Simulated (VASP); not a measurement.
# In2GaAs3: single point with PBE

The system is In2GaAs3.

```xyz
6
Lattice="2.8503 1.6456 5.5163 -2.8503 1.6456 5.5163 0.0000 -3.2913 5.5163" Properties=species:S:1:pos:R:3 pbc="T T T"
In    0.0000    0.0000   13.4821
In    0.0000    0.0000    3.0667
Ga    0.0000    0.0000    0.0000
As    0.0000    1.6456    5.5163
As   -1.4252   -0.8228    5.5163
As    1.4252   -0.8228    5.5163
```

The cell was generated, and may not be a known phase.

```json
{"Program": "VASP 6.6.1", "Task": "single point", "Functional": "PBE", "Potentials or basis": "VASP PAW PBE potentials, release 64 (In_d, Ga_d, As)", "Cutoff": "500 eV", "k mesh": "6 × 6 × 6", "Occupations": "gaussian, width 0.1 eV", "Spin": "no spin polarisation", "Dipole correction": "no", "Further INCAR settings": "ALGO = Normal; EDIFF = 1e-06; NBANDS = 36"}
```

```
Pressure               : 0.1 GPa
Band gap on the k mesh : zero (bands 27 and 28 overlap by 1.09 eV)
```

Stress tensor (GPa, compression positive):
```
0.01 0.00 0.00
0.00 0.01 0.00
0.00 0.00 0.19
```

Levels at points of the mesh, in eV from the Fermi level:
```tsv
k point	band 25	band 26	band 27	band 28	band 29	band 30
(0.00, 0.00, 0.00)	-1.90	-0.88	-0.88	0.35	0.35	2.78
(0.50, 0.00, 0.00)	-2.18	-1.68	-0.91	-0.80	0.76	1.13
(0.50, 0.50, 0.00)	-1.07	-0.56	-0.45	-0.40	0.45	0.76
(0.50, 0.50, 0.50)	-1.13	-1.03	-1.03	2.11	2.36	2.55
```

Wall time 6.2 min on 1 thread of Intel Xeon 8259CL, on a shared host, peak memory 0.41 GiB.

Caveat: spin-orbit coupling is left out, which moves the levels of the heavy elements.
